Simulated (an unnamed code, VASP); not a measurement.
# One calculation of Fe, two programs

```
CELL_PARAMETERS angstrom
0.00000 2.40207 2.40207
2.40207 0.00000 2.40207
2.40207 2.40207 0.00000
ATOMIC_POSITIONS crystal
Fe 0.00000 0.00000 0.00000
Fe 0.25000 0.25000 0.25000
```

Alike in both runs: functional PBEsol; k mesh 20 × 20 × 20; occupations gaussian, width 0.1 eV; no spin polarisation.

The unnamed code relaxed the structure, and its values are those at the end. VASP's run is a single point on that final structure, the one shown.

|  | VASP | unnamed code |
| --- | --- | --- |
| version | VASP 6.6.1 | unnamed code |
| potentials or method | VASP PAW PBE potentials, release 64 (Fe_sv) | scalar-relativistic, plane waves, PAW |
| plane-wave cutoff (eV) | 690 | 420 |
| valence electrons in the cell | 32 | 32 |

|  | VASP | unnamed code | unnamed code less VASP |
| --- | --- | --- | --- |
| gap on the k mesh at the Fermi level (eV) | none | none | - |
| pressure (GPa) | -1.2 | 0.0 | +1.20 |

VASP's potentials were made for PBE, not for PBEsol. A gap of «none» marks a metal or a gap that the smearing closes.
